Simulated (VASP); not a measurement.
Wanted: the native input for a VASP 6.6.1 run.

| Quantity | Value |
| --- | --- |
| Task | single point |
| Functional | LDA |
| Potentials or basis | VASP PAW LDA potentials, release 64 (In_d, Se) |
| Cutoff | 520 eV |
| k mesh | 7 × 7 × 6 |
| Occupations | fermi-dirac, width 0.05 eV |
| Spin | no spin polarisation |
| Dipole correction | no |
| Further INCAR settings | ALGO = Normal; EDIFF = 1e-06; NBANDS = 27 |

The structure of InSe lies in POSCAR:

```
InSe
1.0
    5.9406648870     -2.0949464201      0.0000000000
    5.9406648870      2.0949464201      0.0000000000
   -1.7570304771      0.0000000000      4.8649274559
In Se
2 2
Direct
    0.8882032500      0.8882032500      0.0468413600
    0.1117967500      0.1117967500      0.9531586400
    0.6609275900      0.6609275900      0.6689556200
    0.3390724100      0.3390724100      0.3310443800
```

These files were run (other wordings do the same):

INCAR

```
ALGO     = Normal         # electronic algorithm
EDIFF    = 1E-6           # SCF threshold, eV
ENCUT    = 520            # plane-wave cutoff, eV
ISIF     = 2              # what is computed and relaxed
ISMEAR   = -1             # smearing method
LASPH    = T              # aspherical terms in the spheres
LCHARG   = T              # write CHGCAR
LELF     = T              # ELF
LREAL    = F              # projectors in reciprocal space
LVHAR    = T            
LWAVE    = F              # write WAVECAR
NBANDS   = 27             # bands
NELM     = 60             # most SCF steps
PREC     = Accurate       # precision mode
SIGMA    = 0.05           # smearing width, eV
```

KPOINTS

```
k-points
0
Gamma
  7 7 6
```

Potentials or basis: VASP PAW LDA potentials, release 64 (In_d, Se).

Run with:

```console
$ cat potpaw_LDA.64/In_d/POTCAR potpaw_LDA.64/Se/POTCAR > POTCAR
$ mpirun -np 1 vasp_std > vasp.out
```

It gave:

```yaml
Pressure: -4.9 GPa
Largest_force: 0.460 eV/Å
Band_gap_on_the_k_mesh: 0.91 eV
```

Caveat: the cell stands under tension; spin-orbit coupling is left out, which moves the levels of the heavy elements.

Run time: 3.7 min on 1 thread of AMD EPYC 9R45 96-Core Processor (Zen 5) (shared host), peak memory 0.37 GiB.
